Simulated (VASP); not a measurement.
# InAg2F5 (P6/mmm) in VASP: a series of runs

The runs below take InAg2F5 through relaxation of cell and atoms, single point, with PBE.

Everything below comes from runs of VASP 6.6.1. Logs are shortened: lines on timing, memory, paths and dates and some standing lists are left out, and cuts for length are marked.

**1. The cell of the first run**

The structure is hexagonal, space group P6/mmm (No. 191). Conventional cell: a = 4.485 Å, b = 4.485 Å, c = 7.633 Å, α = 90.00°, β = 90.00°, γ = 120.00°. In (site symmetry 6/mmm) has 14 F at 3.32 to 3.82 Å and 6 In at 4.48 Å and 12 Ag at 4.61 Å within 4.7 Å. Within 2.3 Å of Ag (site symmetry -6m2) lie 2 F at 1.73 Å. F (site symmetry 3m) has 1 Ag at 1.73 Å within 2.3 Å. F (site symmetry 6/mmm) has 6 Ag at 2.59 Å and 12 F at 3.12 Å within 3.4 Å.

The cell was generated, and may not be a known phase.

**2. Relaxation of cell and atoms, PBE**

The input, INCAR:

```
SYSTEM = InAg2F5
PREC = Accurate ; ENCUT = 600
EDIFF = 1E-6 ; ISMEAR = 0
SIGMA = 0.1 ; LREAL = .False.
LASPH = .True. ; NELM = 80
ALGO = Normal ; ISIF = 3
LWAVE = .False. ; LCHARG = .False.
GGA = PE ; IBRION = 2
NSW = 90 ; EDIFFG = -0.04
```

The input, KPOINTS:

```
Automatic mesh
0
Gamma
  6 6 2
  0 0 0
```

The input, POSCAR:

```
InAg2F5
1.0
    4.4848208300      0.0000000000      0.0000000000
   -2.2424104100      3.8839687700      0.0000000000
    0.0000000000      0.0000000000      7.6326047700
In Ag F
1 2 5
Direct
    0.0000000000      0.0000000000      0.5000000000
    0.3333333300      0.6666666700      0.0000000000
    0.6666666700      0.3333333300      0.0000000000
    0.3333333300      0.6666666700      0.7729695900
    0.6666666700      0.3333333300      0.7729695900
    0.6666666700      0.3333333300      0.2270304100
    0.3333333300      0.6666666700      0.2270304100
    0.0000000000      0.0000000000      0.0000000000
```

Potentials or basis: VASP PAW PBE potentials, release 64 (In_d, Ag, F).

On the command line:

```
> cat potpaw_PBE.64/In_d/POTCAR potpaw_PBE.64/Ag/POTCAR potpaw_PBE.64/F/POTCAR > POTCAR
> mpirun -np 1 vasp_std > vasp.out
```

OUTCAR:

```text
SYSTEM = InAg2F5
   PREC = Accurate
   ENCUT = 600
   EDIFF = 1E-6
   ISMEAR = 0
   LREAL = .False.
   LASPH = .True.
   NELM = 80
   ISIF = 3
   GGA = PE
   IBRION = 2
   NSW = 90
   EDIFFG = -0.04

 ion  position               nearest neighbor table
   1  0.000  0.000  0.500-
   2  0.333  0.667  0.000-   4 1.73   7 1.73   8 2.59   3 2.59   3 2.59   8 2.59   8 2.59   3 2.59

   3  0.667  0.333  0.000-   5 1.73   6 1.73   8 2.59   2 2.59   2 2.59   8 2.59   8 2.59   2 2.59

   4  0.333  0.667  0.773-   2 1.73
   5  0.667  0.333  0.773-   3 1.73
   6  0.667  0.333  0.227-   3 1.73
   7  0.333  0.667  0.227-   2 1.73
   8  0.000  0.000  0.000-   2 2.59   3 2.59   2 2.59   3 2.59   3 2.59   2 2.59

  LATTYP: Found a hexagonal cell.
 ALAT       =     4.4848208300
 C/A-ratio  =     1.7018750713

  Lattice vectors:

 A1 = (   4.4848208300,   0.0000000000,   0.0000000000)
 A2 = (  -2.2424104100,   3.8839687700,   0.0000000000)
 A3 = (   0.0000000000,   0.0000000000,   7.6326047700)

Analysis of symmetry for initial positions (statically):
=====================================================================
 Subroutine PRICEL returns:
 Original cell was already a primitive cell.

 Routine SETGRP: Setting up the symmetry group for a
 hexagonal supercell.

 Subroutine GETGRP returns: Found 24 space group operations
 (whereof 24 operations were pure point group operations)
 out of a pool of 24 trial point group operations.

The static configuration has the point symmetry D_6h.

Analysis of symmetry for dynamics (positions and initial velocities):
=====================================================================
 Subroutine PRICEL returns:
 Original cell was already a primitive cell.

 Routine SETGRP: Setting up the symmetry group for a
 hexagonal supercell.

 Subroutine GETGRP returns: Found 24 space group operations
 (whereof 24 operations were pure point group operations)
 out of a pool of 24 trial point group operations.

The dynamic configuration has the point symmetry D_6h.

 Subroutine INISYM returns: Found 24 space group operations
 (whereof 24 operations are pure point group operations),
 and found     1 'primitive' translations

----------------------------------------------------------------------------------------

                                     Primitive cell

  volume of cell :     132.9516

  direct lattice vectors                    reciprocal lattice vectors
     4.484820830  0.000000000  0.000000000     0.222974348  0.128734299  0.000000000
    -2.242410410  3.883968770  0.000000000     0.000000000  0.257468600  0.000000000
     0.000000000  0.000000000  7.632604770     0.000000000  0.000000000  0.131016872

  length of vectors
     4.484820830  4.484820827  7.632604770     0.257468599  0.257468600  0.131016872

  position of ions in fractional coordinates (direct lattice)
     0.000000000  0.000000000  0.500000000
     0.333333330  0.666666670  0.000000000
     0.666666670  0.333333330  0.000000000
     0.333333330  0.666666670  0.772969590
     0.666666670  0.333333330  0.772969590
     0.666666670  0.333333330  0.227030410
     0.333333330  0.666666670  0.227030410
     0.000000000  0.000000000  0.000000000

  ion indices of the primitive-cell ions
   primitive index   ion index
                 1           1
                 2           2
                 3           3
                 4           4
                 5           5
                 6           6
                 7           7
                 8           8

----------------------------------------------------------------------------------------

 KPOINTS: Automatic mesh

Automatic generation of k-mesh.
 Grid dimensions read from file:
 generate k-points for:    6    6    2

 Generating k-lattice:

  Cartesian coordinates                     Fractional coordinates (reciprocal lattice)
     0.037162391  0.021455717  0.000000000     0.166666667  0.000000000  0.000000000
     0.000000000  0.042911433  0.000000000     0.000000000  0.166666667  0.000000000
     0.000000000  0.000000000  0.065508436     0.000000000  0.000000000  0.500000000

  Length of vectors
     0.042911433  0.042911433  0.065508436

  Shift w.r.t. Gamma in fractional coordinates (k-lattice)
     0.000000000  0.000000000  0.000000000

 Subroutine IBZKPT returns following result:
 ===========================================

 Found     14 irreducible k-points:

 Following reciprocal coordinates:
            Coordinates               Weight
  0.000000  0.000000  0.000000      1.000000
  0.166667  0.000000  0.000000      6.000000
  0.333333  0.000000  0.000000      6.000000
  0.500000 -0.000000  0.000000      3.000000
  0.166667  0.166667  0.000000      6.000000
  0.333333  0.166667  0.000000     12.000000
  0.333333  0.333333  0.000000      2.000000
  0.000000  0.000000  0.500000      1.000000
  0.166667  0.000000  0.500000      6.000000
  0.333333  0.000000  0.500000      6.000000
  0.500000 -0.000000  0.500000      3.000000
  0.166667  0.166667  0.500000      6.000000
  0.333333  0.166667  0.500000     12.000000
  0.333333  0.333333  0.500000      2.000000
   k-points           NKPTS =     14   k-points in BZ     NKDIM =     14   number of bands    NBANDS=     42
   number of dos      NEDOS =    301   number of ions     NIONS =      8
   total plane-waves  NPLWV =  82944
   dimension x,y,z NGX =    36 NGY =   36 NGZ =   64
   dimension x,y,z NGXF=    72 NGYF=   72 NGZF=  128
   ions per type =               1   2   5
   NGX,Y,Z   is equivalent  to a cutoff of  13.34, 13.34, 13.94 a.u.
   NGXF,Y,Z  is equivalent  to a cutoff of  26.69, 26.69, 27.88 a.u.
 SYSTEM =  InAg2F5
   PREC   = accura    normal or accurate (medium, high low for compatibility)
   ISTART =      0    job   : 0-new  1-cont  2-samecut
   ICHARG =      2    charge: 1-file 2-atom 10-const
   ISPIN  =      1    spin polarized calculation?
   LNONCOLLINEAR =      F non collinear calculations
   LSORBIT =      F    spin-orbit coupling
   LASPH  =      T    aspherical Exc in radial PAW
   ENCUT  =  600.0 eV  44.10 Ry    6.64 a.u.   8.96  8.96 15.24*2*pi/ulx,y,z
   NELM   =     80;   NELMIN=  2; NELMDL= -5     # of ELM steps
   EDIFF  = 0.1E-05   stopping-criterion for ELM
   LREAL  =      F    real-space projection
   EDIFFG = -.4E-01   stopping-criterion for IOM
   NSW    =     90    number of steps for IOM
   IBRION =      2    ionic relax: 0-MD 1-quasi-New 2-CG
   NFREE  =      1    steps in history (QN), initial steepest desc. (CG)
   ISIF   =      3    stress and relaxation
   ISYM   =      2    0-nonsym 1-usesym 2-fastsym
   POTIM  = 0.5000    time-step for ionic-motion
   TEBEG  =    0.0;   TEEND  =   0.0 temperature during run
   PSTRESS=    0.0 pullay stress
   NELECT =      70.0000    total number of electrons
   NUPDOWN=      -1.0000    fix difference up-down
   EMIN   =  10.00;   EMAX   =-10.00  energy-range for DOS
   EFERMI =   0.00;   METHOD = LEGACY
   ISMEAR =     0;   SIGMA  =   0.10  broadening in eV -4-tet -1-fermi 0-gaus
   EFERMI_NEDOS =   21; number of points for ismear=-14 and -15
   IALGO  =     38    algorithm
   IMIX   =      4    mixing-type and parameters
     AMIX     =   0.40;   BMIX     =  1.00
     AMIX_MAG =   1.60;   BMIX_MAG =  1.00
  volume/ion in A,a.u.               =      16.62       112.15
  Fermi-wavevector in a.u.,A,eV,Ry     =   1.321934  2.498092 23.776296  1.747508
  Thomas-Fermi vector in A             =   2.451651
   LORBIT       =      0    0 simple, 1 ext, 2 COOP (PROOUT), +10 PAW based schemes
   GGA     = PE    functional components
   LHFCALC =     F    Hartree Fock is set to
   AEXX    =    0.0000 exact exchange contribution
   IVDW    =     0    specifies the selected vdW correction
   LEPSILON=     F    determine dielectric tensor
   LRPA    =     F    only Hartree local field effects (RPA)
 conjugate gradient relaxation of ions
 non-spin polarized calculation
 Gauss-broadening in eV      SIGMA  =   0.10
  energy-cutoff  :      600.00
  volume of cell :      132.95
 maximum number of plane-waves:      4458
 NGX is ok and might be reduce to    36

--------------------------------------- Ionic step        1  -------------------------------------------

 number of electron      70.0000031 magnetization

 Free energy of the ion-electron system (eV)
  ---------------------------------------------------
  ext. energy  EPLUGINS =         0.00000000
  ---------------------------------------------------
  free energy    TOTEN  =       -22.28950396 eV

  energy without entropy =      -22.28630834  energy(sigma->0) =      -22.28790615

------------------------ aborting loop because EDIFF is reached ----------------------------------------

  FORCE on cell =-STRESS in cart. coord.  units (eV):
  Direction    XX          YY          ZZ          XY          YZ          ZX
  --------------------------------------------------------------------------------------
  -------------------------------------------------------------------------------------
  Total        5.7611398      5.7611398     43.4523203      0.0000000      0.0000000      0.0000000
  in kB       69.4265196     69.4265196    523.6365512      0.0000001      0.0000000      0.0000000
  external PRESSURE =     220.8298635 kB  Pullay stress =       0.0000000 kB
[... 107 lines left out ...]
  FREE ENERGIE OF THE ION-ELECTRON SYSTEM (eV)
  ---------------------------------------------------
  free  energy   TOTEN  =       -22.1056683130 eV

  energy  without entropy=      -21.9751465988  energy(sigma->0) =      -22.04040746

 E-fermi :  -0.2228     XC(G=0):  -8.8261

 val. band max:       -0.2238581978   @ k =   0.5000  -0.0000   0.5000
 cond. band min:      -0.2085908492   @ k =   0.3333   0.1667   0.0000
 fundamental gap:      0.0152673486
 Fermi energy:        -0.2228268218

 k-point     1 :       0.0000    0.0000    0.0000
  band No.  band energies     occupation
      1     -20.9994      2.00000
      2     -20.8344      2.00000
      3     -20.6375      2.00000
      4     -20.4873      2.00000
      5     -20.2774      2.00000
      6     -12.6189      2.00000
[... 619 lines left out ...]
     41       5.2966      0.00000
     42       6.2321      0.00000

 E-fermi :   1.9845     XC(G=0):  -9.9950

 val. band max:        1.9558297640   @ k =   0.1667   0.0000   0.0000
 cond. band min:       2.0092833633   @ k =   0.5000  -0.0000   0.0000
 fundamental gap:      0.0534535993
 Fermi energy:         1.9844609982

 k-point     1 :       0.0000    0.0000    0.0000
  band No.  band energies     occupation
      1     -19.7555      2.00000
      2     -19.3272      2.00000
      3     -19.2700      2.00000
      4     -18.9209      2.00000
      5     -18.9031      2.00000
      6     -11.3422      2.00000
[... 619 lines left out ...]
     41       8.0491      0.00000
     42       8.8943      0.00000

[... ionic steps 4 to 33 ...]

--------------------------------------- Ionic step       34  -------------------------------------------

 number of electron      70.0000015 magnetization

------------------------ aborting loop because EDIFF is reached ----------------------------------------
[... 79 lines left out ...]
--------------------------------------- Ionic step       36  -------------------------------------------

 number of electron      70.0000013 magnetization

 Free energy of the ion-electron system (eV)
  ---------------------------------------------------
  ext. energy  EPLUGINS =         0.00000000
  ---------------------------------------------------
  free energy    TOTEN  =       -26.15662211 eV

  energy without entropy =      -26.13434860  energy(sigma->0) =      -26.14548536

 E-fermi :   2.6217     XC(G=0): -10.2726

 val. band max:        2.5632002106   @ k =   0.3333   0.3333   0.0000
 cond. band min:       2.6417792219   @ k =   0.3333   0.1667   0.0000
 fundamental gap:      0.0785790113
 Fermi energy:         2.6216750808

 k-point     1 :       0.0000    0.0000    0.0000
  band No.  band energies     occupation
      1     -19.3683      2.00000
      2     -18.8919      2.00000
      3     -18.7668      2.00000
      4     -18.6645      2.00000
      5     -18.3721      2.00000
      6     -10.9985      2.00000
[... 654 lines left out ...]
  FREE ENERGIE OF THE ION-ELECTRON SYSTEM (eV)
  ---------------------------------------------------
  free  energy   TOTEN  =       -26.1566221126 eV

  energy  without entropy=      -26.1343485999  energy(sigma->0) =      -26.14548536

 reached required accuracy - stopping structural energy minimisation
```

Run time: 60 min. Hardware: 1 thread of Intel Xeon 6975P-C (Granite Rapids), shared host; peak memory 0.34 GiB.

What came out:

| Property | Result |
| --- | --- |
| Free energy | -26.1566 eV |
| Relaxed volume | 14.52 Å³/atom |
| Relaxed cell | a = 4.552 Å, b = 4.552 Å, c = 6.471 Å, α = 90.00°, β = 90.00°, γ = 120.00° |
| Space group after relaxing (to 0.1 Å) | P6/mmm (No. 191) |
| Energy gained by relaxing | 483.4 meV/atom |
| Ionic steps | 36 |
| Pressure after relaxing | 0.0 GPa |
| Largest force after relaxing | 0.011 eV/Å |
| Band gap on the k mesh | zero (bands 35 and 36 overlap by 0.42 eV) |

Forces on the atoms (eV/Å):
```
In   0.000  0.000  0.000
Ag   0.000  0.000  0.000
Ag   0.000  0.000  0.000
F    0.000  0.000  0.011
F    0.000  0.000  0.011
F    0.000  0.000 -0.011
F    0.000  0.000 -0.011
F    0.000  0.000  0.000
```

Step by step:
| step | energy change (eV) | largest force (eV/Å) | pressure (GPa) | volume (Å³) |
| --- | --- | --- | --- | --- |
| 1 | 0.0000 | 6.9891 | 22.08 | 132.95 |
| 2 | 1.2451 | 0.5685 | -6.93 | 179.65 |
| 3 | 0.1838 | 0.8842 | -6.10 | 169.15 |
| 4 | -0.7505 | 1.1074 | -5.41 | 160.87 |
| 5 | -2.2258 | 0.5310 | -1.35 | 146.66 |
| 6 | -2.3061 | 1.1868 | 4.78 | 139.75 |
| 7 | -2.3795 | 0.1718 | 1.30 | 142.98 |
| 8 | -2.3837 | 0.3289 | 1.87 | 142.38 |
| 9 | -2.3836 | 0.3823 | 2.05 | 142.19 |
| 10 | -2.5638 | 0.4283 | 0.69 | 146.45 |
| 11 | -2.6805 | 0.5227 | -0.61 | 152.68 |
| 12 | -2.6877 | 0.5502 | -0.88 | 154.33 |
| 13 | -2.7599 | 0.2659 | -1.85 | 153.29 |
| 14 | -2.8749 | 0.1999 | -4.00 | 150.50 |
| 15 | -3.0054 | 0.5183 | -7.18 | 144.87 |
| 16 | -3.0220 | 0.5137 | -7.20 | 144.47 |
| 17 | -3.0719 | 0.5017 | -7.29 | 143.29 |
| 18 | -3.1716 | 0.4847 | -7.37 | 140.94 |
| 19 | -3.3542 | 0.5229 | -7.38 | 136.26 |
| 20 | -3.3992 | 1.3611 | -5.72 | 127.03 |
| 21 | -3.4611 | 0.6457 | -7.00 | 132.78 |
| 22 | -3.4836 | 0.8420 | -6.68 | 130.47 |
| 23 | -3.5580 | 0.7273 | -6.16 | 129.33 |
| 24 | -3.7276 | 0.3470 | -4.24 | 125.96 |
| 25 | -3.7777 | 0.6030 | 1.28 | 119.38 |
| 26 | -3.8101 | 0.1561 | -1.37 | 122.11 |
| 27 | -3.8106 | 0.1998 | -1.10 | 121.82 |
| 28 | -3.8200 | 0.1861 | -1.09 | 121.32 |
| 29 | -3.8430 | 0.1493 | -0.86 | 119.81 |
| 30 | -3.8642 | 0.0731 | -0.20 | 116.82 |
| 31 | -3.8643 | 0.0686 | -0.16 | 116.66 |
| 32 | -3.8657 | 0.0594 | -0.01 | 116.39 |
| 33 | -3.8665 | 0.0503 | 0.11 | 116.14 |
| 34 | -3.8664 | 0.0300 | 0.40 | 115.64 |
| 35 | -3.8668 | 0.0418 | 0.24 | 115.91 |
| 36 | -3.8671 | 0.0109 | -0.05 | 116.15 |

Final structure:
```yaml
crystal:
  lattice:
    - [4.55243, 0.00000, 0.00000]
    - [-2.27621, 3.94252, 0.00000]
    - [0.00000, 0.00000, 6.47129]
  atoms:
    - { symbol: In, position: [0.00000, 0.00000, 0.50000] }
    - { symbol: Ag, position: [0.33333, 0.66667, 0.00000] }
    - { symbol: Ag, position: [0.66667, 0.33333, 0.00000] }
    - { symbol: F, position: [0.33333, 0.66667, 0.68311] }
    - { symbol: F, position: [0.66667, 0.33333, 0.68311] }
    - { symbol: F, position: [0.66667, 0.33333, 0.31689] }
    - { symbol: F, position: [0.33333, 0.66667, 0.31689] }
    - { symbol: F, position: [0.00000, 0.00000, 0.00000] }
```

Levels at points of the mesh, in eV from the Fermi level:
```csv
k point,band 31,band 32,band 33,band 34,band 35,band 36,band 37,band 38,band 39,band 40
"(0.00, 0.00, 0.00)",-1.79,-1.19,-1.19,-1.16,-1.16,-0.13,3.20,4.67,6.93,6.93
"(0.50, 0.00, 0.00)",-1.85,-1.32,-1.04,-0.94,-0.58,0.09,3.99,4.24,5.83,6.55
"(0.00, 0.00, 0.50)",-1.48,-1.48,-1.19,-1.19,-0.87,0.51,2.85,5.54,6.89,6.89
"(0.50, 0.00, 0.50)",-1.68,-1.56,-1.20,-0.35,-0.09,0.30,4.13,4.84,5.44,6.05
```

Caveat: the k points lie up to 0.49 Å⁻¹ apart in the final cell; semilocal functionals underestimate gaps, and a narrow one can read as zero; a cell axis changed by over 15 % at a fixed basis, so the end point is rough; spin-orbit coupling is left out, which moves the levels of the heavy elements.

(Part 1 of 2 ends here.)

The gap in the log of VASP goes by the Fermi energy; the results here count the filled bands.